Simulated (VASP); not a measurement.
# AlCo in VASP: notebook

AlCo is run at these levels: PBE; tasks: single point.

Program: VASP 6.6.1. These are calculated values, not measurements. Logs are shortened: lines on timing, memory, paths and dates and some standing lists are left out, and cuts for length are marked.

**1. The cell of the first run**

The structure is cubic, space group Pm-3m (No. 221). The conventional cell has a = 2.852 Å, b = 2.852 Å, c = 2.852 Å, α = 90.00°, β = 90.00°, γ = 90.00°. Within 3.3 Å of Al (site symmetry m-3m) lie 8 Co at 2.47 Å and 6 Al at 2.85 Å. Within 3.3 Å of Co (site symmetry m-3m) lie 8 Al at 2.47 Å and 6 Co at 2.85 Å.

**2. Single point, PBE**

INCAR reads:

```
PREC = Accurate
ENCUT = 520
EDIFF = 1E-6
ISMEAR = 0
SIGMA = 0.2
LREAL = False
LASPH = True
NELM = 100
ALGO = Normal
ISIF = 2
LWAVE = False
LCHARG = False
GGA = PE
NBANDS = 20
```

KPOINTS reads:

```
Automatic mesh
0
Gamma
  8 8 4
```

POSCAR reads:

```
AlCo
1.0
    0.0000000000      2.8517200458      0.0000000000
    0.0000000000      0.0000000000      2.8519109198
    5.7034400916      0.0000000000      0.0000000000
Al Co
2 2
Direct
    0.5000000000      0.5000000000      0.2500000000
    0.5000000000      0.5000000000      0.7500000000
    0.0000000000      0.0000000000      0.0000000000
    0.0000000000      0.0000000000      0.5000000000
```

Potentials or basis: VASP PAW PBE potentials, release 64 (Al, Co).

On the command line:

```bash
> cat potpaw_PBE.64/Al/POTCAR potpaw_PBE.64/Co/POTCAR > POTCAR
> mpirun -np 1 vasp_std > vasp.out
```

OUTCAR:

```text
PREC = Accurate
   ENCUT = 520
   EDIFF = 1E-6
   ISMEAR = 0
   LREAL = False
   LASPH = True
   NELM = 100
   ISIF = 2
   GGA = PE

 ion  position               nearest neighbor table
   1  0.500  0.500  0.250-   3 2.47   4 2.47   3 2.47   4 2.47   3 2.47   4 2.47   3 2.47   4 2.47
                             2 2.85   2 2.85
   2  0.500  0.500  0.750-   3 2.47   4 2.47   3 2.47   4 2.47   3 2.47   4 2.47   3 2.47   4 2.47
                             1 2.85   1 2.85
   3  0.000  0.000  0.000-   1 2.47   2 2.47   1 2.47   2 2.47   1 2.47   2 2.47   1 2.47   2 2.47
                             4 2.85   4 2.85
   4  0.000  0.000  0.500-   1 2.47   2 2.47   1 2.47   2 2.47   1 2.47   2 2.47   1 2.47   2 2.47
                             3 2.85   3 2.85

  LATTYP: Found a simple orthorhombic cell.
 ALAT       =     2.8517200458
 B/A-ratio  =     1.0000669329
 C/A-ratio  =     2.0000000000

  Lattice vectors:

 A1 = (   0.0000000000,   2.8517200458,   0.0000000000)
 A2 = (   0.0000000000,   0.0000000000,   2.8519109198)
 A3 = (   5.7034400916,   0.0000000000,   0.0000000000)

Analysis of symmetry for initial positions (statically):
=====================================================================
 Subroutine PRICEL returns following result:

  LATTYP: Found a simple tetragonal cell.
 ALAT       =     2.8517200458
 C/A-ratio  =     1.0000669329

  Lattice vectors:

 A1 = (   0.0000000000,  -2.8517200458,   0.0000000000)
 A2 = (   2.8517200458,   0.0000000000,   0.0000000000)
 A3 = (   0.0000000000,   0.0000000000,   2.8519109198)

   2 primitive cells build up your supercell.

 Routine SETGRP: Setting up the symmetry group for a
 simple orthorhombic supercell.

 Subroutine GETGRP returns: Found  8 space group operations
 (whereof  8 operations were pure point group operations)
 out of a pool of  8 trial point group operations.

The static configuration has the point symmetry D_2h.

Analysis of symmetry for dynamics (positions and initial velocities):
=====================================================================
 Subroutine PRICEL returns following result:

  LATTYP: Found a simple tetragonal cell.
 ALAT       =     2.8517200458
 C/A-ratio  =     1.0000669329

  Lattice vectors:

 A1 = (   0.0000000000,  -2.8517200458,   0.0000000000)
 A2 = (   2.8517200458,   0.0000000000,   0.0000000000)
 A3 = (   0.0000000000,   0.0000000000,   2.8519109198)

   2 primitive cells build up your supercell.

 Routine SETGRP: Setting up the symmetry group for a
 simple orthorhombic supercell.

 Subroutine GETGRP returns: Found  8 space group operations
 (whereof  8 operations were pure point group operations)
 out of a pool of  8 trial point group operations.

The dynamic configuration has the point symmetry D_2h.

 Subroutine INISYM returns: Found  8 space group operations
 (whereof  8 operations are pure point group operations),
 and found     2 'primitive' translations

----------------------------------------------------------------------------------------

                                     Primitive cell

  volume of cell :      23.1926

  direct lattice vectors                    reciprocal lattice vectors
     0.000000000 -2.851720046  0.000000000     0.000000000 -0.350665558  0.000000000
     2.851720046  0.000000000  0.000000000     0.350665558  0.000000000  0.000000000
     0.000000000  0.000000000  2.851910920     0.000000000  0.000000000  0.350642088

  length of vectors
     2.851720046  2.851720046  2.851910920     0.350665558  0.350665558  0.350642088

  position of ions in fractional coordinates (direct lattice)
     0.500000000  0.500000000  0.500000000
     0.000000000  0.000000000  0.000000000

  ion indices of the primitive-cell ions
   primitive index   ion index
                 1           1
                 2           3

----------------------------------------------------------------------------------------

 KPOINTS: Automatic mesh

Automatic generation of k-mesh.
 Grid dimensions read from file:
 generate k-points for:    8    8    4

 Generating k-lattice:

  Cartesian coordinates                     Fractional coordinates (reciprocal lattice)
     0.000000000  0.043833195  0.000000000     0.125000000  0.000000000  0.000000000
     0.000000000  0.000000000  0.043830261     0.000000000  0.125000000  0.000000000
     0.043833195  0.000000000  0.000000000     0.000000000  0.000000000  0.250000000

  Length of vectors
     0.043833195  0.043830261  0.043833195

  Shift w.r.t. Gamma in fractional coordinates (k-lattice)
     0.000000000  0.000000000  0.000000000

 Subroutine IBZKPT returns following result:
 ===========================================

 Found     75 irreducible k-points:

 Following reciprocal coordinates:
            Coordinates               Weight
  0.000000  0.000000  0.000000      1.000000
  0.125000  0.000000  0.000000      2.000000
  0.250000  0.000000  0.000000      2.000000
  0.375000  0.000000  0.000000      2.000000
  0.500000  0.000000  0.000000      1.000000
  0.000000  0.125000  0.000000      2.000000
[... 16 lines left out ...]
  0.250000  0.500000  0.000000      2.000000
  0.375000  0.500000  0.000000      2.000000
 [... further k-points ...]
   k-points           NKPTS =     75   k-points in BZ     NKDIM =     75   number of bands    NBANDS=     20
   number of dos      NEDOS =    301   number of ions     NIONS =      4
   total plane-waves  NPLWV =  24192
   dimension x,y,z NGX =    24 NGY =   24 NGZ =   42
   dimension x,y,z NGXF=    48 NGYF=   48 NGZF=   84
   ions per type =               2   2
   NGX,Y,Z   is equivalent  to a cutoff of  13.99, 13.99, 12.24 a.u.
   NGXF,Y,Z  is equivalent  to a cutoff of  27.98, 27.98, 24.48 a.u.
 SYSTEM =  unknown system
   PREC   = accura    normal or accurate (medium, high low for compatibility)
   ISTART =      0    job   : 0-new  1-cont  2-samecut
   ICHARG =      2    charge: 1-file 2-atom 10-const
   ISPIN  =      1    spin polarized calculation?
   LNONCOLLINEAR =      F non collinear calculations
   LSORBIT =      F    spin-orbit coupling
   LASPH  =      T    aspherical Exc in radial PAW
   ENCUT  =  520.0 eV  38.22 Ry    6.18 a.u.   5.30  5.30 10.60*2*pi/ulx,y,z
   NELM   =    100;   NELMIN=  2; NELMDL= -5     # of ELM steps
   EDIFF  = 0.1E-05   stopping-criterion for ELM
   LREAL  =      F    real-space projection
   EDIFFG = 0.1E-04   stopping-criterion for IOM
   NSW    =      0    number of steps for IOM
   IBRION =     -1    ionic relax: 0-MD 1-quasi-New 2-CG
   NFREE  =      0    steps in history (QN), initial steepest desc. (CG)
   ISIF   =      2    stress and relaxation
   ISYM   =      2    0-nonsym 1-usesym 2-fastsym
   POTIM  = 0.5000    time-step for ionic-motion
   TEBEG  =    0.0;   TEEND  =   0.0 temperature during run
   PSTRESS=    0.0 pullay stress
   NELECT =      24.0000    total number of electrons
   NUPDOWN=      -1.0000    fix difference up-down
   EMIN   =  10.00;   EMAX   =-10.00  energy-range for DOS
   EFERMI =   0.00;   METHOD = LEGACY
   ISMEAR =     0;   SIGMA  =   0.20  broadening in eV -4-tet -1-fermi 0-gaus
   EFERMI_NEDOS =   21; number of points for ismear=-14 and -15
   IALGO  =     38    algorithm
   IMIX   =      4    mixing-type and parameters
     AMIX     =   0.40;   BMIX     =  1.00
     AMIX_MAG =   1.60;   BMIX_MAG =  1.00
  volume/ion in A,a.u.               =      11.60        78.26
  Fermi-wavevector in a.u.,A,eV,Ry     =   1.314272  2.483614 23.501500  1.727312
  Thomas-Fermi vector in A             =   2.444537
   LORBIT       =      0    0 simple, 1 ext, 2 COOP (PROOUT), +10 PAW based schemes
   GGA     = PE    functional components
   LHFCALC =     F    Hartree Fock is set to
   AEXX    =    0.0000 exact exchange contribution
   IVDW    =     0    specifies the selected vdW correction
   LEPSILON=     F    determine dielectric tensor
   LRPA    =     F    only Hartree local field effects (RPA)
 non-spin polarized calculation
 Gauss-broadening in eV      SIGMA  =   0.20
  energy-cutoff  :      520.00
  volume of cell :       46.39
 maximum number of plane-waves:      1294
 NGX is ok and might be reduce to    24
   NGX = 11   NGY = 11   NGZ = 21

 number of electron      24.0000006 magnetization

 Free energy of the ion-electron system (eV)
  ---------------------------------------------------
  ext. energy  EPLUGINS =         0.00000000
  ---------------------------------------------------
  free energy    TOTEN  =       -23.98690767 eV

  energy without entropy =      -23.94234566  energy(sigma->0) =      -23.96462666

 E-fermi :  10.5296     XC(G=0): -12.2559

 val. band max:       10.4954647754   @ k =   0.3750   0.0000   0.0000
 cond. band min:      10.5845823452   @ k =   0.3750   0.5000   0.2500
 fundamental gap:      0.0891175699
 Fermi energy:        10.5295823750

 k-point     1 :       0.0000    0.0000    0.0000
  band No.  band energies     occupation
      1      -0.5122      2.00000
      2       3.7646      2.00000
      3       3.9358      2.00000
      4       7.6007      2.00000
      5       7.6008      2.00000
      6       8.1884      2.00000
[... 12 lines left out ...]
     19      19.2769      0.00000
     20      21.1477      0.00000

 k-point     2 :       0.1250    0.0000    0.0000
  band No.  band energies     occupation
      1      -0.2172      2.00000
      2       3.9351      2.00000
      3       4.2289      2.00000
      4       7.5566      2.00000
      5       7.6807      2.00000
      6       8.2557      2.00000
[... 12 lines left out ...]
     19      19.2392      0.00000
     20      21.1094      0.00000

 k-point     3 :       0.2500    0.0000    0.0000
  band No.  band energies     occupation
      1       0.6521      2.00000
      2       4.4017      2.00000
      3       5.0740      2.00000
      4       7.1434      2.00000
      5       7.8817      2.00000
      6       8.3960      2.00000
[... 12 lines left out ...]
     19      19.1354      0.00000
     20      22.5542      0.00000

 k-point     4 :       0.3750    0.0000    0.0000
  band No.  band energies     occupation
      1       2.0440      2.00000
      2       4.9934      2.00000
      3       5.7834      2.00000
      4       6.3405      2.00000
      5       8.0821      2.00000
      6       8.0955      2.00000
[... 12 lines left out ...]
     19      19.5920      0.00000
     20      22.9939      0.00000

 k-point     5 :       0.5000    0.0000    0.0000
  band No.  band energies     occupation
      1       3.7646      2.00000
      2       3.9358      2.00000
      3       5.3072      2.00000
      4       7.5028      2.00000
      5       7.8756      2.00000
      6       7.8756      2.00000
[... 12 lines left out ...]
     19      21.1496      0.00000
     20      22.1652      0.00000

 k-point     6 :       0.0000    0.1250    0.0000
  band No.  band energies     occupation
      1      -0.2172      2.00000
      2       3.9351      2.00000
      3       4.2288      2.00000
      4       7.5565      2.00000
      5       7.6807      2.00000
      6       8.2556      2.00000
[... 12 lines left out ...]
     19      19.2395      0.00000
     20      21.1090      0.00000

 k-point     7 :       0.1250    0.1250    0.0000
  band No.  band energies     occupation
      1       0.0747      2.00000
      2       4.1042      2.00000
      3       4.5140      2.00000
      4       7.6112      2.00000
      5       7.6848      2.00000
      6       8.3366      2.00000
[... 12 lines left out ...]
     19      19.6356      0.00000
     20      19.9755      0.00000
[... 277 lines left out ...]
 k-point    20 :       0.5000    0.3750    0.0000
  band No.  band energies     occupation
      1       4.9931      2.00000
      2       6.3403      2.00000
      3       6.3895      2.00000
      4       6.7286      2.00000
      5       6.7286      2.00000
      6       8.0818      2.00000
[... 12 lines left out ...]
     19      16.7906      0.00000
     20      17.1374      0.00000

 k-point    21 :       0.0000    0.5000    0.0000
  band No.  band energies     occupation
      1       3.7638      2.00000
      2       3.9356      2.00000
      3       5.3068      2.00000
      4       7.5027      2.00000
      5       7.8750      2.00000
      6       7.8754      2.00000
[... 12 lines left out ...]
     19      21.1494      0.00000
     20      22.1654      0.00000

 k-point    22 :       0.1250    0.5000    0.0000
  band No.  band energies     occupation
      1       3.9344      2.00000
      2       4.2287      2.00000
      3       5.4687      2.00000
      4       7.5166      2.00000
      5       7.5168      2.00000
      6       7.8094      2.00000
[... 12 lines left out ...]
     19      21.3801      0.00000
     20      21.6263      0.00000

 k-point    23 :       0.2500    0.5000    0.0000
  band No.  band energies     occupation
      1       4.4010      2.00000
      2       5.0738      2.00000
      3       5.8955      2.00000
      4       7.0419      2.00000
      5       7.0420      2.00000
      6       8.3958      2.00000
[... 12 lines left out ...]
     19      18.8094      0.00000
     20      19.6345      0.00000

 k-point    24 :       0.3750    0.5000    0.0000
  band No.  band energies     occupation
      1       4.9928      2.00000
      2       6.3403      2.00000
      3       6.3894      2.00000
      4       6.7285      2.00000
      5       6.7286      2.00000
      6       8.0816      2.00000
[... 12 lines left out ...]
     19      16.7903      0.00000
     20      17.1379      0.00000

 [... further k-points ...]

------------------------ aborting loop because EDIFF is reached ----------------------------------------

  FORCE on cell =-STRESS in cart. coord.  units (eV):
  Direction    XX          YY          ZZ          XY          YZ          ZX
  --------------------------------------------------------------------------------------
  -------------------------------------------------------------------------------------
  Total        0.0589995      0.0588262      0.0561203      0.0000000      0.0000000      0.0000000
  in kB        2.0378821      2.0318985      1.9384347      0.0000000      0.0000000      0.0000000
  external PRESSURE =       2.0027384 kB  Pullay stress =       0.0000000 kB

 VOLUME and BASIS-vectors are now :
 -----------------------------------------------------------------------------
  energy-cutoff  :      520.00
  volume of cell :       46.39
      direct lattice vectors                 reciprocal lattice vectors
     0.000000000  2.851720046  0.000000000     0.000000000  0.350665558  0.000000000
     0.000000000  0.000000000  2.851910920     0.000000000  0.000000000  0.350642088
     5.703440092  0.000000000  0.000000000     0.175332779  0.000000000  0.000000000

 POSITION                                       TOTAL-FORCE (eV/Angst)
 -----------------------------------------------------------------------------------
      1.42586      1.42586      1.42596        -0.000000     -0.000000      0.000000
      4.27758      1.42586      1.42596        -0.000000     -0.000000      0.000000
      0.00000      0.00000      0.00000        -0.000000      0.000000      0.000000
      2.85172      0.00000      0.00000         0.000000      0.000000      0.000000
 -----------------------------------------------------------------------------------
    total drift:                                0.000000      0.000000      0.000000

  FREE ENERGIE OF THE ION-ELECTRON SYSTEM (eV)
  ---------------------------------------------------
  free  energy   TOTEN  =       -23.9869076684 eV

  energy  without entropy=      -23.9423456576  energy(sigma->0) =      -23.96462666
```

It took 49 s on 1 thread of Intel Xeon Platinum 8375C at 2.90GHz (Ice Lake), shared host; peak memory 0.2 GiB.

What came out:

```
Free energy            : -23.9869 eV
Pressure               : 0.2 GPa
Band gap on the k mesh : zero (bands 12 and 13 overlap by 0.51 eV)
```

Caveat: the run has no spin polarisation. Spin polarisation is off, so any magnetic state and its effect on volume and gap are missing.

**3. Single point, PBE**

INCAR reads:

```
PREC = Accurate ; ENCUT = 520
EDIFF = 1E-7 ; ISMEAR = 0
SIGMA = 0.2 ; LREAL = F
LASPH = T ; NELM = 100
ALGO = Fast ; ISIF = 2
LWAVE = F ; LCHARG = F
GGA = PE ; NBANDS = 20
```

KPOINTS is that of step 2.

POSCAR reads:

```
AlCo
1.0
   -0.0002678216      2.8525380168      0.0002488179
   -0.0000952525      0.0002452862      2.8530256877
    5.7068275279     -0.0005057657     -0.0001782646
Al Co
2 2
Direct
    0.5000084585      0.4999991289      0.2500008389
    0.4999973493      0.5000043794      0.7500021423
   -0.0000084809      0.0000063706     -0.0000014144
    0.0000026730     -0.0000098789      0.4999984331
```

Potentials or basis: VASP PAW PBE potentials, release 64 (Al, Co).

On the command line:

```bash
> cat potpaw_PBE.64/Al/POTCAR potpaw_PBE.64/Co/POTCAR > POTCAR
> mpirun -np 1 vasp_std > vasp.out
```

Wall time 1.9 min (1 thread of Intel Xeon Platinum 8375C at 2.90GHz (Ice Lake), shared host); peak memory 0.24 GiB.

Results (log left out):

```
Free energy            : -23.9869 eV
Pressure               : -0.1 GPa
Band gap on the k mesh : zero (bands 12 and 13 overlap by 0.51 eV)
```

Levels at points of the mesh, in eV from the Fermi level:
| k point | band 9 | band 10 | band 11 | band 12 | band 13 | band 14 | band 15 | band 16 |
| --- | --- | --- | --- | --- | --- | --- | --- | --- |
| (0.00, 0.00, 0.00) | -0.82 | -0.82 | -0.82 | -0.71 | 0.20 | 5.96 | 5.97 | 5.98 |
| (0.50, 0.00, 0.00) | -1.69 | -1.48 | -1.48 | -0.71 | -0.22 | 0.20 | 2.44 | 3.45 |
| (0.00, 0.50, 0.00) | -1.69 | -1.48 | -1.48 | -0.71 | -0.22 | 0.20 | 2.43 | 3.45 |
| (0.50, 0.50, 0.00) | -1.48 | -0.22 | -0.18 | -0.18 | 2.41 | 2.41 | 2.41 | 2.44 |
| (0.00, 0.00, 0.50) | -1.29 | -1.29 | -0.76 | -0.76 | 1.53 | 1.53 | 7.47 | 7.47 |
| (0.50, 0.00, 0.50) | -1.58 | -1.58 | -1.12 | -1.12 | 0.14 | 0.14 | 5.48 | 5.48 |
| (0.00, 0.50, 0.50) | -1.58 | -1.58 | -1.12 | -1.11 | 0.13 | 0.13 | 5.48 | 5.48 |
| (0.50, 0.50, 0.50) | -0.20 | -0.20 | 0.20 | 0.20 | 0.20 | 0.20 | 2.47 | 2.47 |

Caveat: the run has no spin polarisation.

The gap in the log of VASP goes by the Fermi energy; the results here count the filled bands.